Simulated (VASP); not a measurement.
# CoSi2 (MoSi2 type) (I4/mmm) in VASP: relaxation of cell and atoms with PBE

Aim: the relaxation of cell and atoms of CoSi2 (MoSi2 type) with PBE.

Everything below comes from runs of VASP 6.6.1. Logs are shortened: lines on timing, memory, paths and dates and some standing lists are left out, and cuts for length are marked.

## 1. The cell of the first run

The structure is tetragonal, space group I4/mmm (No. 139). Conventional cell: a = 3.156 Å, b = 3.156 Å, c = 7.731 Å, α = 90.00°, β = 90.00°, γ = 90.00°. Co (site symmetry 4/mmm) has 10 Si at 2.57 to 2.59 Å and 4 Co at 3.16 Å within 3.4 Å. Within 3.4 Å of Si (site symmetry 4mm) lie 9 Si at 2.55 to 3.16 Å and 5 Co at 2.57 to 2.59 Å.

## 2. Relaxation of cell and atoms, PBE, target pressure 0.083 GPa, at which the enthalpy is minimised

File INCAR:

```
SYSTEM = CoSi2
PREC     = Accurate       ! precision mode
ENCUT    = 600            ! plane-wave cutoff, eV
EDIFF    = 1E-6           ! SCF threshold, eV
ISMEAR   = -1             ! smearing method
SIGMA    = 0.1            ! smearing width, eV
LREAL    = .False.        ! projectors in reciprocal space
LASPH    = .True.         ! aspherical terms in the spheres
NELM     = 60             ! most SCF steps
ALGO     = Normal         ! electronic algorithm
ISIF     = 3              ! what is computed and relaxed
LWAVE    = .False.        ! write WAVECAR
LCHARG   = .False.        ! write CHGCAR
GGA      = PE             ! functional
IBRION   = 2              ! ionic algorithm
NSW      = 60             ! ionic steps
EDIFFG   = -0.005         ! ionic threshold
PSTRESS  = 0.8300000000000001
```

File KPOINTS:

```
Automatic mesh
0
Gamma
  15 15 15
  0 0 0
```

File POSCAR:

```
CoSi2
1.0
   -1.5778333841      1.5778333841      3.8656917911
    1.5778333841     -1.5778333841      3.8656917911
    1.5778333841      1.5778333841     -3.8656917911
Co Si
1 2
Direct
    0.0000000000      0.0000000000      0.0000000000
    0.3350000000      0.3350000000      0.0000000000
   -0.3350000000     -0.3350000000      0.0000000000
```

Potentials or basis: VASP PAW PBE potentials, release 64 (Co, Si).

The run is started by

```
cat potpaw_PBE.64/Co/POTCAR potpaw_PBE.64/Si/POTCAR > POTCAR
mpirun -np 1 vasp_std > vasp.out
```

OUTCAR:

```text
SYSTEM = CoSi2
   PREC = Accurate
   ENCUT = 600
   EDIFF = 1E-6
   ISMEAR = -1
   LREAL = .False.
   LASPH = .True.
   NELM = 60
   ISIF = 3
   GGA = PE
   IBRION = 2
   NSW = 60
   EDIFFG = -0.005
   PSTRESS = 0.8300000000000001

 ion  position               nearest neighbor table
   1  0.000  0.000  0.000-   3 2.57   3 2.57   3 2.57   2 2.57   3 2.57   2 2.57   2 2.57   2 2.57
                             2 2.59   3 2.59
   2  0.335  0.335  0.000-   3 2.55   1 2.57   1 2.57   1 2.57   1 2.57   3 2.59   3 2.59   3 2.59
                             3 2.59   1 2.59
   3  0.665  0.665  0.000-   2 2.55   1 2.57   1 2.57   1 2.57   1 2.57   2 2.59   2 2.59   2 2.59
                             2 2.59   1 2.59

  LATTYP: Found a body centered tetragonal cell.
 ALAT       =     3.1556667682
 C/A-ratio  =     2.4500000000

  Lattice vectors:

 A1 = (  -1.5778333841,   1.5778333841,   3.8656917911)
 A2 = (   1.5778333841,  -1.5778333841,   3.8656917911)
 A3 = (   1.5778333841,   1.5778333841,  -3.8656917911)

Analysis of symmetry for initial positions (statically):
=====================================================================
 Subroutine PRICEL returns:
 Original cell was already a primitive cell.

 Routine SETGRP: Setting up the symmetry group for a
 body centered tetragonal supercell.

 Subroutine GETGRP returns: Found 16 space group operations
 (whereof 16 operations were pure point group operations)
 out of a pool of 16 trial point group operations.

The static configuration has the point symmetry D_4h.

Analysis of symmetry for dynamics (positions and initial velocities):
=====================================================================
 Subroutine PRICEL returns:
 Original cell was already a primitive cell.

 Routine SETGRP: Setting up the symmetry group for a
 body centered tetragonal supercell.

 Subroutine GETGRP returns: Found 16 space group operations
 (whereof 16 operations were pure point group operations)
 out of a pool of 16 trial point group operations.

The dynamic configuration has the point symmetry D_4h.

 Subroutine INISYM returns: Found 16 space group operations
 (whereof 16 operations are pure point group operations),
 and found     1 'primitive' translations

----------------------------------------------------------------------------------------

                                     Primitive cell

  volume of cell :      38.4955

  direct lattice vectors                    reciprocal lattice vectors
    -1.577833384  1.577833384  3.865691791     0.000000000  0.316890240  0.129342955
     1.577833384 -1.577833384  3.865691791     0.316890240  0.000000000  0.129342955
     1.577833384  1.577833384 -3.865691791     0.316890240  0.316890240  0.000000000

  length of vectors
     4.463483998  4.463483998  4.463483998     0.342270397  0.342270397  0.448150475

  position of ions in fractional coordinates (direct lattice)
     0.000000000  0.000000000  0.000000000
     0.335000000  0.335000000  0.000000000
     0.665000000  0.665000000  0.000000000

  ion indices of the primitive-cell ions
   primitive index   ion index
                 1           1
                 2           2
                 3           3

----------------------------------------------------------------------------------------

 KPOINTS: Automatic mesh

Automatic generation of k-mesh.
 Grid dimensions read from file:
 generate k-points for:   15   15   15

 Generating k-lattice:

  Cartesian coordinates                     Fractional coordinates (reciprocal lattice)
     0.000000000  0.021126016  0.008622864     0.066666667  0.000000000  0.000000000
     0.021126016  0.000000000  0.008622864     0.000000000  0.066666667  0.000000000
     0.021126016  0.021126016  0.000000000     0.000000000  0.000000000  0.066666667

  Length of vectors
     0.022818026  0.022818026  0.029876698

  Shift w.r.t. Gamma in fractional coordinates (k-lattice)
     0.000000000  0.000000000  0.000000000

 Subroutine IBZKPT returns following result:
 ===========================================

 Found    288 irreducible k-points:

 Following reciprocal coordinates:
            Coordinates               Weight
  0.000000  0.000000  0.000000      1.000000
  0.066667 -0.000000  0.000000      8.000000
  0.133333 -0.000000  0.000000      8.000000
  0.200000 -0.000000  0.000000      8.000000
  0.266667 -0.000000  0.000000      8.000000
  0.333333 -0.000000  0.000000      8.000000
[... 16 lines left out ...]
  0.133333  0.133333  0.000000      8.000000
  0.200000  0.133333  0.000000     16.000000
 [... further k-points ...]
   k-points           NKPTS =    288   k-points in BZ     NKDIM =    288   number of bands    NBANDS=     12
   number of dos      NEDOS =    301   number of ions     NIONS =      3
   total plane-waves  NPLWV =  46656
   dimension x,y,z NGX =    36 NGY =   36 NGZ =   36
   dimension x,y,z NGXF=    72 NGYF=   72 NGZF=   72
   ions per type =               1   2
   NGX,Y,Z   is equivalent  to a cutoff of  13.41, 13.41, 13.41 a.u.
   NGXF,Y,Z  is equivalent  to a cutoff of  26.82, 26.82, 26.82 a.u.
 SYSTEM =  CoSi2
   PREC   = accura    normal or accurate (medium, high low for compatibility)
   ISTART =      0    job   : 0-new  1-cont  2-samecut
   ICHARG =      2    charge: 1-file 2-atom 10-const
   ISPIN  =      1    spin polarized calculation?
   LNONCOLLINEAR =      F non collinear calculations
   LSORBIT =      F    spin-orbit coupling
   LASPH  =      T    aspherical Exc in radial PAW
   ENCUT  =  600.0 eV  44.10 Ry    6.64 a.u.   8.91  8.91  8.91*2*pi/ulx,y,z
   NELM   =     60;   NELMIN=  2; NELMDL= -5     # of ELM steps
   EDIFF  = 0.1E-05   stopping-criterion for ELM
   LREAL  =      F    real-space projection
   EDIFFG = -.5E-02   stopping-criterion for IOM
   NSW    =     60    number of steps for IOM
   IBRION =      2    ionic relax: 0-MD 1-quasi-New 2-CG
   NFREE  =      1    steps in history (QN), initial steepest desc. (CG)
   ISIF   =      3    stress and relaxation
   ISYM   =      2    0-nonsym 1-usesym 2-fastsym
   POTIM  = 0.5000    time-step for ionic-motion
   TEBEG  =    0.0;   TEEND  =   0.0 temperature during run
   PSTRESS=    0.8 pullay stress
   NELECT =      17.0000    total number of electrons
   NUPDOWN=      -1.0000    fix difference up-down
   EMIN   =  10.00;   EMAX   =-10.00  energy-range for DOS
   EFERMI =   0.00;   METHOD = LEGACY
   ISMEAR =    -1;   SIGMA  =   0.10  broadening in eV -4-tet -1-fermi 0-gaus
   EFERMI_NEDOS =   21; number of points for ismear=-14 and -15
   IALGO  =     38    algorithm
   IMIX   =      4    mixing-type and parameters
     AMIX     =   0.40;   BMIX     =  1.00
     AMIX_MAG =   1.60;   BMIX_MAG =  1.00
  volume/ion in A,a.u.               =      12.83        86.59
  Fermi-wavevector in a.u.,A,eV,Ry     =   1.246679  2.355882 21.146290  1.554208
  Thomas-Fermi vector in A             =   2.380846
   LORBIT       =      0    0 simple, 1 ext, 2 COOP (PROOUT), +10 PAW based schemes
   GGA     = PE    functional components
   LHFCALC =     F    Hartree Fock is set to
   AEXX    =    0.0000 exact exchange contribution
   IVDW    =     0    specifies the selected vdW correction
   LEPSILON=     F    determine dielectric tensor
   LRPA    =     F    only Hartree local field effects (RPA)
 conjugate gradient relaxation of ions
 non-spin polarized calculation
  energy-cutoff  :      600.00
  volume of cell :       38.50
 maximum number of plane-waves:      1302
   NGX = 17   NGY = 17   NGZ = 17

--------------------------------------- Ionic step        1  -------------------------------------------

 number of electron      16.9999998 magnetization

 Free energy of the ion-electron system (eV)
  ---------------------------------------------------
  ext. energy  EPLUGINS =         0.00000000
  ---------------------------------------------------
  free energy    TOTEN  =       -18.01583387 eV

  energy without entropy =      -17.95329362  energy(sigma->0) =      -17.98456375

------------------------ aborting loop because EDIFF is reached ----------------------------------------

  FORCE on cell =-STRESS in cart. coord.  units (eV):
  Direction    XX          YY          ZZ          XY          YZ          ZX
  --------------------------------------------------------------------------------------
  -------------------------------------------------------------------------------------
  Total       -1.0585535     -1.0585535     -4.5900657      0.0000000      0.0000000      0.0000000
  in kB      -44.0568957    -44.0568957   -191.0380964      0.0000000      0.0000000      0.0000000
  external PRESSURE =     -93.8806292 kB  Pullay stress =       0.8300000 kB
[... 96 lines left out ...]
  FREE ENERGIE OF THE ION-ELECTRON SYSTEM (eV)
  ---------------------------------------------------
  free  energy   TOTEN  =       -18.1899427474 eV

  energy  without entropy=      -18.1428302440  energy(sigma->0) =      -18.16638650

  enthalpy is  TOTEN    =       -18.1717267029 eV   P V=        0.0182160445

[... ionic steps 4 to 9 ...]

--------------------------------------- Ionic step       10  -------------------------------------------

 number of electron      17.0000000 magnetization

------------------------ aborting loop because EDIFF is reached ----------------------------------------

  FORCE on cell =-STRESS in cart. coord.  units (eV):
  Direction    XX          YY          ZZ          XY          YZ          ZX
  --------------------------------------------------------------------------------------
  -------------------------------------------------------------------------------------
  Total        0.0275458      0.0275458     -0.0128254      0.0000000      0.0000000     -0.0000000
  in kB        1.2229005      1.2229005     -0.5693853      0.0000000      0.0000000     -0.0000000
  external PRESSURE =      -0.2045281 kB  Pullay stress =       0.8300000 kB
[... 63 lines left out ...]
  enthalpy is  TOTEN    =       -18.2330260758 eV   P V=        0.0186978865

--------------------------------------- Ionic step       12  -------------------------------------------

 number of electron      17.0000000 magnetization

 Free energy of the ion-electron system (eV)
  ---------------------------------------------------
  ext. energy  EPLUGINS =         0.00000000
  ---------------------------------------------------
  free energy    TOTEN  =       -18.25172983 eV

  energy without entropy =      -18.21113399  energy(sigma->0) =      -18.23143191

 E-fermi :  11.8215     XC(G=0): -12.2129

 val. band max:       11.8106734290   @ k =  -0.0667   0.0667   0.0667
 cond. band min:      11.8224218280   @ k =  -0.1333   0.1333   0.0000
 fundamental gap:      0.0117483989
 Fermi energy:        11.8214809668

 k-point     1 :       0.0000    0.0000    0.0000
  band No.  band energies     occupation
      1      -2.7977      2.00000
      2       6.0370      2.00000
      3       8.5657      2.00000
      4       8.5657      2.00000
      5       9.0982      2.00000
      6       9.3137      2.00000
      7      10.1003      2.00000
      8      12.3195      0.01365
      9      13.9523      0.00000
     10      13.9523      0.00000
     11      14.1280      0.00000
     12      14.1280      0.00000
[... 331 lines left out ...]
 k-point    24 :       0.2000    0.1333    0.0000
  band No.  band energies     occupation
      1      -1.6782      2.00000
      2       4.9818      2.00000
      3       7.1028      2.00000
      4       8.2736      2.00000
      5       8.8854      2.00000
      6       9.1487      2.00000
      7       9.4127      2.00000
      8      11.2480      1.99356
      9      11.8773      0.72813
     10      13.0329      0.00001
     11      14.6277      0.00000
     12      15.9922      0.00000

 [... further k-points ...]
[... 5 lines left out ...]
  --------------------------------------------------------------------------------------
  -------------------------------------------------------------------------------------
  Total        0.0235284      0.0235284      0.0204447      0.0000000     -0.0000000      0.0000000
  in kB        1.0448184      1.0448184      0.9078822      0.0000000     -0.0000000      0.0000000
  external PRESSURE =       0.1691730 kB  Pullay stress =       0.8300000 kB
[... 18 lines left out ...]
  FREE ENERGIE OF THE ION-ELECTRON SYSTEM (eV)
  ---------------------------------------------------
  free  energy   TOTEN  =       -18.2517298260 eV

  energy  without entropy=      -18.2111339933  energy(sigma->0) =      -18.23143191

  enthalpy is  TOTEN    =       -18.2330389840 eV   P V=        0.0186908420

 reached required accuracy - stopping structural energy minimisation
```

Wall time 13 min (1 thread of AMD EPYC 9R45 (Zen 5), shared host); peak memory 0.33 GiB.

What came out:

```
Free energy                                                : -18.2517 eV
Relaxed volume                                             : 12.03 Å³/atom
Relaxed cell                                               : a = 4.188 Å, b = 4.188 Å, c = 4.188 Å, α = 135.09°, β = 135.09°, γ = 65.39°
Space group after relaxing (to 0.1 Å)                      : I4/mmm (No. 139)
Energy change on relaxing (the run minimises the enthalpy) : -78.6 meV/atom
Ionic steps                                                : 12
Pressure after relaxing                                    : 0.1 GPa
Band gap on the k mesh                                     : zero (an odd number of electrons rules out a gap without spin polarisation)
```

Forces on the atoms (eV/Å):
```
Co   0.000  0.000  0.000
Si   0.000  0.000 -0.003
Si   0.000  0.000  0.003
```

The path:
| step | energy change (eV) | largest force (eV/Å) | pressure (GPa) | volume (Å³) |
| --- | --- | --- | --- | --- |
| 1 | 0.0000 | 0.3183 | -9.31 | 38.50 |
| 2 | -0.1619 | 0.2295 | 8.18 | 34.42 |
| 3 | -0.1741 | 0.0895 | 3.73 | 35.16 |
| 4 | -0.2275 | 0.3035 | 2.53 | 35.56 |
| 5 | -0.2280 | 0.3301 | 2.53 | 35.60 |
| 6 | -0.2324 | 0.0668 | -2.22 | 36.56 |
| 7 | -0.2355 | 0.0833 | -0.24 | 36.17 |
| 8 | -0.2355 | 0.0768 | -0.41 | 36.18 |
| 9 | -0.2359 | 0.0237 | 0.03 | 36.08 |
| 10 | -0.2359 | 0.0105 | 0.06 | 36.09 |
| 11 | -0.2359 | 0.0068 | 0.04 | 36.09 |
| 12 | -0.2359 | 0.0028 | 0.10 | 36.08 |

Final structure:
```xyz
3
Lattice="-1.5997 1.5997 3.5248 1.5997 -1.5997 3.5248 1.5997 1.5997 -3.5248" Properties=species:S:1:pos:R:3 pbc="T T T"
Co    1.5997    1.5997   -3.5248
Si    0.0000    0.0000    2.3591
Si    0.0000    0.0000    4.6905
```

Caveat: the cell is relaxed towards a set pressure, so the run minimises the enthalpy, not the energy; the run has no spin polarisation. Spin polarisation is off, so any magnetic state and its effect on volume and gap are missing.
